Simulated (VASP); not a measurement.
# MgO: G0W0 quasiparticle levels with PBE

MgO:

```
CELL_PARAMETERS angstrom
0.00000 2.10217 2.10217
2.10217 0.00000 2.10217
2.10217 2.10217 0.00000
ATOMIC_POSITIONS crystal
Mg 0.00000 0.00000 0.00000
O 0.50000 0.50000 0.50000
```

```yaml
Program: VASP 6.6.1
Task: G0W0 quasiparticle levels
Functional: PBE
Potentials_or_basis: VASP PAW PBE potentials, release 64 (Mg_GW, O_GW)
Cutoff: 500 eV
k_mesh: 8 × 8 × 8
Occupations: gaussian, width 0.01 eV
Spin: no spin polarisation
Dipole_correction: no
GW_scheme: G0W0
GW_iterations: 1
Cutoff_of_the_response_function: 100
Frequency_points: 96
Empty_bands: 42
Further_INCAR_settings: ALGO = EVGW0; EDIFF = 1e-08; NBANDS = 46
```

```yaml
Quasiparticle_gap: 7.14 eV
Least_direct_quasiparticle_gap: 7.14 eV
Band_gap_of_the_starting_levels_on_the_mesh: 4.78 eV
Least_direct_gap_of_the_starting_levels_on_the_mesh: 4.78 eV
```

It took 9.1 min on 1 thread of Intel(R) Xeon(R) Platinum 8375C CPU @ 2.90GHz (Ice Lake), with other jobs on the host, peak memory 0.49 GiB.

Caveat: bands, screening cutoff and mesh are small and nothing is extrapolated, so the quasiparticle values aren't converged.
